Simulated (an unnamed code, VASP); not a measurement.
One calculation of Sc5Te, two programs

```xyz
6
Lattice="3.7868 0.0000 0.0000 0.0000 3.7868 0.0000 0.0000 0.0000 10.0421" Properties=species:S:1:pos:R:3 pbc="T T T"
Sc    1.8934    1.8934    3.3438
Sc    1.8934    1.8934    6.6983
Sc    0.0000    0.0000    1.5828
Sc    0.0000    0.0000    8.4593
Sc    0.0000    0.0000    5.0211
Te    1.8934    1.8934    0.0000
```

Change from the starting cell: species swapped into the Hf5Pb type (P4/mmm, No. 123).

Alike in both runs: functional PBE; k mesh 10 × 10 × 4; occupations gaussian, width 0.1 eV; no spin polarisation.

The unnamed code relaxed the structure, and its values are those at the end. VASP's run is a single point on that final structure, the one shown.

```csv
,VASP,unnamed code
version,VASP 6.6.1,unnamed code
potentials or method,"VASP PAW PBE potentials, release 64 (Sc_sv, Te)","scalar-relativistic, plane waves, PAW"
plane-wave cutoff (eV),520,420
valence electrons in the cell,61,71
```

```csv
,VASP,unnamed code,unnamed code less VASP
gap on the k mesh at the Fermi level (eV),none,none,-
pressure (GPa),0.1,0.0,-0.07
```

A gap of «none» marks a metal or a gap that the smearing closes. The functional is the same, so the differences come from potentials, cutoffs and numerics. VASP's potentials hold 61 valence electrons a cell and the unnamed code's 71, so a difference there can come from the potentials and not from the codes.

Neither program's run includes spin-orbit coupling.

How long it took:

|  | unnamed code | VASP |
| --- | --- | --- |
| wall time | 135 s | not given |
| run on | 1 thread | 1 core |
| processor | Arm Neoverse V1 | virtual AMD Turin |
| launch command | `dft run input.yaml --threads 1 --pin off --max-ram 2560MiB --backend cpu --events-out ev --progress --plain --runs-dir out` | `mpirun -np 1 vasp_std > vasp.out` |

Each run was timed once on a host shared with other jobs, which can slow it. The unnamed code's time covers its whole relaxation, of 4 steps. The unnamed code was a development build. These times show the scale of the cost.
